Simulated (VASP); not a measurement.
RbGe4, 5 atoms in the cell. Symmetry: Cmmm, No. 65, orthorhombic system. Conventional cell: a = 5.455 Å, b = 12.458 Å, c = 4.150 Å, α = 90.00°, β = 90.00°, γ = 90.00°. Within 4.7 Å of Rb (site symmetry mmm) lie 14 Ge at 3.58 to 3.80 Å and 2 Rb at 4.15 Å. Ge (site symmetry m2m) has 3 Ge at 2.39 to 2.54 Å within 3.2 Å. Within 3.3 Å of Ge (site symmetry m2m) lie 4 Ge at 2.54 to 2.88 Å. The cell was generated, and may not be a known phase.

- Program: VASP 6.6.1
- Task: single point
- Functional: PBE
- Potentials or basis: VASP PAW PBE potentials, release 64 (Rb_sv, Ge_d)
- Cutoff: 520 eV
- k mesh: 8 × 8 × 10
- Occupations: gaussian, width 0.1 eV
- Spin: no spin polarisation
- Dipole correction: no
- Further INCAR settings: ALGO = Normal; EDIFF = 1e-06; NBANDS = 40

Potentials or basis: VASP PAW PBE potentials, release 64 (Rb_sv, Ge_d).

Launch:

```bash
$ cat potpaw_PBE.64/Rb_sv/POTCAR potpaw_PBE.64/Ge_d/POTCAR > POTCAR
$ mpirun -np 1 vasp_std > vasp.out
```

Hardware: 1 thread of Intel Xeon 8259CL, on a shared host.

**Question.** Estimate the wall time of this run.

**Answer.** Run time: 26 min on 1 thread of Intel Xeon 8259CL (shared host), peak memory 0.69 GiB. Counts: scf iterations 14, k points 126.
